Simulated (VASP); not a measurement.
# WSe2 (Amm2) in VASP: notebook

WSe2 is run at these levels: PBE+D3(BJ); tasks: single point.

Everything below comes from runs of VASP 6.6.1. Logs are shortened: lines on timing, memory, paths and dates and some standing lists are left out, and cuts for length are marked.

## (1) The cell of the first run

Symmetry: Amm2, No. 38, orthorhombic system. The conventional cell has a = 7.006 Å, b = 2.787 Å, c = 6.531 Å, α = 90.00°, β = 90.00°, γ = 90.00°. W (site symmetry mm2) has 6 Se at 2.44 to 2.75 Å and 2 W at 2.79 Å within 3.2 Å. Within 3.2 Å of Se (site symmetry m) lie 3 W at 2.44 to 2.75 Å and 2 Se at 2.79 Å.

## (2) Single point, PBE+D3(BJ)

The input, INCAR:

```
ALGO = Normal
EDIFF = 1E-6
ENCUT = 520
GGA = PE
ISIF = 2
ISMEAR = 0
IVDW = 12
LASPH = True
LCHARG = True
LELF = True
LREAL = False
LVHAR = True
LWAVE = False
NBANDS = 20
NELM = 60
PREC = Accurate
SIGMA = 0.05
```

The input, KPOINTS:

```
k-points
0
Gamma
  9 9 4
```

The input, POSCAR:

```
WSe2
1.0
    2.7871376696      0.0000000000      0.0000000000
   -1.3935688348      3.2656374465      0.0000000000
    0.0000000000      0.0000000000      7.0056191088
W Se
1 2
Direct
    0.0000000000      0.0000000000      0.0000000000
    0.3333333333      0.6666666667      0.2405528385
    0.3333333333      0.6666666667      0.7594471615
```

Potentials or basis: VASP PAW PBE potentials, release 64 (W_sv, Se).

The run is started by

```console
$ cat potpaw_PBE.64/W_sv/POTCAR potpaw_PBE.64/Se/POTCAR > POTCAR
$ mpirun -np 1 vasp_std > vasp.out
```

OUTCAR:

```text
EDIFF = 1E-6
   ENCUT = 520
   GGA = PE
   ISIF = 2
   ISMEAR = 0
   IVDW = 12
   LASPH = True
   LREAL = False
   NELM = 60
   PREC = Accurate
 IVDW          = 12

 ion  position               nearest neighbor table
   1  0.000  0.000  0.000-   2 2.44   3 2.44   2 2.44   3 2.44   2 2.75   3 2.75
   2  0.333  0.667  0.241-   1 2.44   1 2.44   1 2.75
   3  0.333  0.667  0.759-   1 2.44   1 2.44   1 2.75

  LATTYP: Found a base centered orthorhombic cell.
 ALAT       =     2.7871376696
 B/A-ratio  =     2.3433628573
 C/A-ratio  =     2.5135533078

  Lattice vectors:

 A1 = (   1.3935688348,  -3.2656374465,   0.0000000000)
 A2 = (   1.3935688348,   3.2656374465,   0.0000000000)
 A3 = (   0.0000000000,   0.0000000000,   7.0056191088)

Analysis of symmetry for initial positions (statically):
=====================================================================
 Subroutine PRICEL returns:
 Original cell was already a primitive cell.

 Routine SETGRP: Setting up the symmetry group for a
 base centered orthorhombic supercell.

 Subroutine GETGRP returns: Found  4 space group operations
 (whereof  4 operations were pure point group operations)
 out of a pool of  8 trial point group operations.

The static configuration has the point symmetry C_2v.

Analysis of symmetry for dynamics (positions and initial velocities):
=====================================================================
 Subroutine PRICEL returns:
 Original cell was already a primitive cell.

 Routine SETGRP: Setting up the symmetry group for a
 base centered orthorhombic supercell.

 Subroutine GETGRP returns: Found  4 space group operations
 (whereof  4 operations were pure point group operations)
 out of a pool of  8 trial point group operations.

The dynamic configuration has the point symmetry C_2v.

 Subroutine INISYM returns: Found  4 space group operations
 (whereof  4 operations are pure point group operations),
 and found     1 'primitive' translations

----------------------------------------------------------------------------------------

                                     Primitive cell

  volume of cell :      63.7636

  direct lattice vectors                    reciprocal lattice vectors
     2.787137670  0.000000000  0.000000000     0.358791032  0.153109464  0.000000000
    -1.393568835  3.265637446  0.000000000     0.000000000  0.306218929  0.000000000
     0.000000000  0.000000000  7.005619109     0.000000000  0.000000000  0.142742559

  length of vectors
     2.787137670  3.550552356  7.005619109     0.390094235  0.306218929  0.142742559

  position of ions in fractional coordinates (direct lattice)
     0.000000000  0.000000000  0.000000000
     0.333333333  0.666666667  0.240552839
     0.333333333  0.666666667  0.759447161

  ion indices of the primitive-cell ions
   primitive index   ion index
                 1           1
                 2           2
                 3           3

----------------------------------------------------------------------------------------

 KPOINTS: k-points

Automatic generation of k-mesh.
 Grid dimensions read from file:
 generate k-points for:    9    9    4

 Generating k-lattice:

  Cartesian coordinates                     Fractional coordinates (reciprocal lattice)
     0.039865670  0.017012163  0.000000000     0.111111111  0.000000000  0.000000000
     0.000000000  0.034024325  0.000000000     0.000000000  0.111111111  0.000000000
     0.000000000  0.000000000  0.035685640     0.000000000  0.000000000  0.250000000

  Length of vectors
     0.043343804  0.034024325  0.035685640

  Shift w.r.t. Gamma in fractional coordinates (k-lattice)
     0.000000000  0.000000000  0.000000000

 Subroutine IBZKPT returns following result:
 ===========================================

 Found     75 irreducible k-points:

 Following reciprocal coordinates:
            Coordinates               Weight
  0.000000  0.000000  0.000000      1.000000
  0.111111 -0.000000  0.000000      4.000000
  0.222222  0.000000  0.000000      4.000000
  0.333333 -0.000000  0.000000      4.000000
  0.444444  0.000000  0.000000      4.000000
  0.000000  0.111111  0.000000      2.000000
[... 16 lines left out ...]
  0.333333  0.333333  0.000000      2.000000
  0.000000  0.444444  0.000000      2.000000
 [... further k-points ...]
   k-points           NKPTS =     75   k-points in BZ     NKDIM =     75   number of bands    NBANDS=     20
   number of dos      NEDOS =    301   number of ions     NIONS =      3
   total plane-waves  NPLWV =  36288
   dimension x,y,z NGX =    24 NGY =   28 NGZ =   54
   dimension x,y,z NGXF=    48 NGYF=   56 NGZF=  108
   ions per type =               1   2
   NGX,Y,Z   is equivalent  to a cutoff of  14.32, 13.11, 12.81 a.u.
   NGXF,Y,Z  is equivalent  to a cutoff of  28.63, 26.22, 25.63 a.u.
 SYSTEM =  unknown system
   PREC   = accura    normal or accurate (medium, high low for compatibility)
   ISTART =      0    job   : 0-new  1-cont  2-samecut
   ICHARG =      2    charge: 1-file 2-atom 10-const
   ISPIN  =      1    spin polarized calculation?
   LNONCOLLINEAR =      F non collinear calculations
   LSORBIT =      F    spin-orbit coupling
   LASPH  =      T    aspherical Exc in radial PAW
   ENCUT  =  520.0 eV  38.22 Ry    6.18 a.u.   5.18  6.60 13.03*2*pi/ulx,y,z
   NELM   =     60;   NELMIN=  2; NELMDL= -5     # of ELM steps
   EDIFF  = 0.1E-05   stopping-criterion for ELM
   LREAL  =      F    real-space projection
   EDIFFG = 0.1E-04   stopping-criterion for IOM
   NSW    =      0    number of steps for IOM
   IBRION =     -1    ionic relax: 0-MD 1-quasi-New 2-CG
   NFREE  =      0    steps in history (QN), initial steepest desc. (CG)
   ISIF   =      2    stress and relaxation
   ISYM   =      2    0-nonsym 1-usesym 2-fastsym
   POTIM  = 0.5000    time-step for ionic-motion
   TEBEG  =    0.0;   TEEND  =   0.0 temperature during run
   PSTRESS=    0.0 pullay stress
   NELECT =      26.0000    total number of electrons
   NUPDOWN=      -1.0000    fix difference up-down
   EMIN   =  10.00;   EMAX   =-10.00  energy-range for DOS
   EFERMI =   0.00;   METHOD = LEGACY
   ISMEAR =     0;   SIGMA  =   0.05  broadening in eV -4-tet -1-fermi 0-gaus
   EFERMI_NEDOS =   21; number of points for ismear=-14 and -15
   IALGO  =     38    algorithm
   IMIX   =      4    mixing-type and parameters
     AMIX     =   0.40;   BMIX     =  1.00
     AMIX_MAG =   1.60;   BMIX_MAG =  1.00
  volume/ion in A,a.u.               =      21.25       143.43
  Fermi-wavevector in a.u.,A,eV,Ry     =   1.213971  2.294073 20.051254  1.473726
  Thomas-Fermi vector in A             =   2.349406
   LORBIT       =      0    0 simple, 1 ext, 2 COOP (PROOUT), +10 PAW based schemes
   GGA     = PE    functional components
   LHFCALC =     F    Hartree Fock is set to
   AEXX    =    0.0000 exact exchange contribution
   IVDW    =    12    specifies the selected vdW correction
   LEPSILON=     F    determine dielectric tensor
   LRPA    =     F    only Hartree local field effects (RPA)
 non-spin polarized calculation
 Gauss-broadening in eV      SIGMA  =   0.05
  energy-cutoff  :      520.00
  volume of cell :       63.76
 maximum number of plane-waves:      1735
 NGX is ok and might be reduce to    24

 number of electron      26.0000004 magnetization

 Free energy of the ion-electron system (eV)
  ---------------------------------------------------
  ext. energy  EPLUGINS =         0.00000000
  ---------------------------------------------------
  free energy    TOTEN  =       -19.76466253 eV

  energy without entropy =      -19.76376768  energy(sigma->0) =      -19.76421510

 E-fermi :   6.6588     XC(G=0): -10.2918

 val. band max:        6.6470658527   @ k =   0.0000   0.1111   0.0000
 cond. band min:       6.6902440937   @ k =  -0.3333   0.1111   0.0000
 fundamental gap:      0.0431782410
 Fermi energy:         6.6587863196

 k-point     1 :       0.0000    0.0000    0.0000
  band No.  band energies     occupation
      1     -68.2176      2.00000
      2     -32.6607      2.00000
      3     -32.6026      2.00000
      4     -31.8649      2.00000
      5      -9.7710      2.00000
      6      -8.5064      2.00000
[... 12 lines left out ...]
     19      13.1333      0.00000
     20      14.1729      0.00000

 k-point     2 :       0.1111   -0.0000    0.0000
  band No.  band energies     occupation
      1     -68.2118      2.00000
      2     -32.6469      2.00000
      3     -32.5990      2.00000
      4     -31.9627      2.00000
      5      -9.5185      2.00000
      6      -8.3428      2.00000
[... 12 lines left out ...]
     19      13.6833      0.00000
     20      14.7226      0.00000

 k-point     3 :       0.2222    0.0000    0.0000
  band No.  band energies     occupation
      1     -68.1970      2.00000
      2     -32.6120      2.00000
      3     -32.5900      2.00000
      4     -32.2042      2.00000
      5      -8.8088      2.00000
      6      -7.8762      2.00000
[... 12 lines left out ...]
     19      14.2490      0.00000
     20      14.9350      0.00000

 k-point     4 :       0.3333   -0.0000    0.0000
  band No.  band energies     occupation
      1     -68.1801      2.00000
      2     -32.5834      2.00000
      3     -32.5720      2.00000
      4     -32.4655      2.00000
      5      -7.7992      2.00000
      6      -7.2091      2.00000
[... 429 lines left out ...]
 k-point    23 :       0.3333    0.3333    0.0000
  band No.  band energies     occupation
      1     -68.1789      2.00000
      2     -32.6252      2.00000
      3     -32.5639      2.00000
      4     -32.4728      2.00000
      5      -7.1542      2.00000
      6      -6.9537      2.00000
[... 12 lines left out ...]
     19      12.4090      0.00000
     20      14.4625      0.00000

 k-point    24 :       0.0000    0.4444    0.0000
  band No.  band energies     occupation
      1     -68.2143      2.00000
      2     -32.7193      2.00000
      3     -32.6398      2.00000
      4     -31.8764      2.00000
      5      -8.5906      2.00000
      6      -8.1669      2.00000
[... 12 lines left out ...]
     19      12.1635      0.00000
     20      15.0466      0.00000

 [... further k-points ...]

------------------------ aborting loop because EDIFF is reached ----------------------------------------

 Edisp (eV)   -1.32620

 E8    (eV) :    -0.5917

  FORCE on cell =-STRESS in cart. coord.  units (eV):
  Direction    XX          YY          ZZ          XY          YZ          ZX
  --------------------------------------------------------------------------------------
  -------------------------------------------------------------------------------------
  Total      17.67959    -5.25466     1.21609     0.00000     0.00000     0.00000
  in kB     444.23207  -132.03303    30.55661     0.00000     0.00000     0.00000
  external pressure =      114.25 kB  Pullay stress =        0.00 kB

 VOLUME and BASIS-vectors are now :
 -----------------------------------------------------------------------------
  energy-cutoff  :      520.00
  volume of cell :       63.76
      direct lattice vectors                 reciprocal lattice vectors
     2.787137670  0.000000000  0.000000000     0.358791032  0.153109464  0.000000000
    -1.393568835  3.265637446  0.000000000     0.000000000  0.306218929  0.000000000
     0.000000000  0.000000000  7.005619109     0.000000000  0.000000000  0.142742559

 POSITION                                       TOTAL-FORCE (eV/Angst)
 -----------------------------------------------------------------------------------
      0.00000      0.00000      0.00000         0.000000      1.504932      0.000000
     -0.00000      2.17709      1.68522        -0.000000     -0.752466      0.438240
     -0.00000      2.17709      5.32040        -0.000000     -0.752466     -0.438240
 -----------------------------------------------------------------------------------
    total drift:                                0.000001      0.000066     -0.000000

  FREE ENERGIE OF THE ION-ELECTRON SYSTEM (eV)
  ---------------------------------------------------
  free  energy   TOTEN  =       -21.0908636309 eV

  energy  without entropy=      -21.0899687737  energy(sigma->0) =      -21.09041620
```

Wall time 64 s (1 thread of AMD EPYC 7R13 (Zen 3), shared host); peak memory 0.22 GiB.

Results:

```
Free energy                : -21.0909 eV
Pressure                   : 11.4 GPa
Largest force              : 1.505 eV/Å
Band gap on the k mesh     : zero (bands 13 and 14 overlap by 0.53 eV)
Dispersion energy per atom : -0.442 eV
```

Forces on the atoms (eV/Å):
```
W    0.000  1.505  0.000
Se   0.000 -0.752  0.438
Se   0.000 -0.752 -0.438
```

Caveat: the cell differs from its parent crystal (strain +e along x and -e along y -0.1500, strain +e along z and -e/2 along x and y +0.0000); the stress differs along the axes, from -13 to 44 GPa; spin-orbit coupling is left out, which moves the levels of the heavy elements; forces of over 1 eV/Å act on the atoms, so gaps and moduli don't describe the material at rest.

## (3) Single point, PBE+D3(BJ)

The input, INCAR:

```
PREC = Accurate ; ENCUT = 520
EDIFF = 1E-6 ; ISMEAR = 0
SIGMA = 0.05 ; LREAL = False
LASPH = True ; NELM = 80
ALGO = Normal ; ISIF = 2
LWAVE = False ; LCHARG = False
GGA = PE ; IVDW = 12
NBANDS = 20
```

The input, KPOINTS:

```
regular mesh
0
Gamma
  9 9 4
```

The input, POSCAR:

```
WSe2
1.0
    3.8473976289      0.0000000000      0.0000000000
   -1.9236988145      2.4800386643      0.0000000000
    0.0000000000      0.0000000000      6.6784566964
W Se
1 2
Direct
    0.0000000000      0.0000000000      0.0000000000
    0.3333333333      0.6666666667      0.2405528385
    0.3333333333      0.6666666667      0.7594471615
```

Potentials or basis: VASP PAW PBE potentials, release 64 (W_sv, Se).

The run is started by

```console
$ cat potpaw_PBE.64/W_sv/POTCAR potpaw_PBE.64/Se/POTCAR > POTCAR
$ mpirun -np 1 vasp_std > vasp.out
```

OUTCAR:

```text
PREC = Accurate
   ENCUT = 520
   EDIFF = 1E-6
   ISMEAR = 0
   LREAL = False
   LASPH = True
   NELM = 80
   ISIF = 2
   GGA = PE
   IVDW = 12
 IVDW          = 12

 ion  position               nearest neighbor table
   1  0.000  0.000  0.000-   2 2.31   3 2.31   2 2.64   3 2.64   2 2.64   3 2.64
   2  0.333  0.667  0.241-   1 2.31   1 2.64   1 2.64
   3  0.333  0.667  0.759-   1 2.31   1 2.64   1 2.64

  Warning from LATTYP: Monoclinic adjustment (A1->A3, A2->A1, A3->A2)!
  LATTYP: Found a base centered orthorhombic cell.
 ALAT       =     3.8473976289
 B/A-ratio  =     1.2892031984
[... 750 lines left out ...]
 E8    (eV) :    -0.5907

  FORCE on cell =-STRESS in cart. coord.  units (eV):
  Direction    XX          YY          ZZ          XY          YZ          ZX
  --------------------------------------------------------------------------------------
  -------------------------------------------------------------------------------------
  Total      -3.06592     9.75233     5.05100    -0.00000     0.00000     0.00000
  in kB     -77.08509   245.19813   126.99492    -0.00000     0.00000     0.00000
  external pressure =       98.37 kB  Pullay stress =        0.00 kB

 VOLUME and BASIS-vectors are now :
 -----------------------------------------------------------------------------
  energy-cutoff  :      520.00
  volume of cell :       63.72
      direct lattice vectors                 reciprocal lattice vectors
     3.847397629  0.000000000  0.000000000     0.259915947  0.201609760  0.000000000
    -1.923698815  2.480038664  0.000000000     0.000000000  0.403219520  0.000000000
     0.000000000  0.000000000  6.678456696     0.000000000  0.000000000  0.149735193

 POSITION                                       TOTAL-FORCE (eV/Angst)
 -----------------------------------------------------------------------------------
      0.00000      0.00000      0.00000         0.000000     -4.387443      0.000000
     -0.00000      1.65336      1.60652        -0.000000      2.193722      1.336862
     -0.00000      1.65336      5.07193        -0.000000      2.193722     -1.336862
 -----------------------------------------------------------------------------------
    total drift:                                0.000001     -0.000157     -0.000000

  FREE ENERGIE OF THE ION-ELECTRON SYSTEM (eV)
  ---------------------------------------------------
  free  energy   TOTEN  =       -21.6395334137 eV

  energy  without entropy=      -21.6395334133  energy(sigma->0) =      -21.63953341
```

Wall time 62 s (1 thread of AMD EPYC 7R13 (Zen 3), shared host); peak memory 0.22 GiB.

Results:

```yaml
Free_energy: -21.6395 eV
Pressure: 9.8 GPa
Largest_force: 4.387 eV/Å
Band_gap_on_the_k_mesh: 0.37 eV (least direct gap 0.88 eV)
Dispersion_energy_per_atom: -0.442 eV
```

Forces on the atoms (eV/Å):
```
W    0.000 -4.387  0.000
Se   0.000  2.194  1.337
Se   0.000  2.194 -1.337
```

Stress tensor (GPa, compression positive):
```
-7.71  0.00  0.00
 0.00 24.52  0.00
 0.00  0.00 12.70
```

Caveat: the cell differs from its parent crystal (strain +e along x and -e along y +0.1500, strain +e along z and -e/2 along x and y -0.0467); the stress differs along the axes, from -8 to 25 GPa; spin-orbit coupling is left out, which moves the levels of the heavy elements; forces of over 1 eV/Å act on the atoms, so gaps and moduli don't describe the material at rest. A k mesh can miss the band edges.

The gap in the log of VASP goes by the Fermi energy; the results here count the filled bands.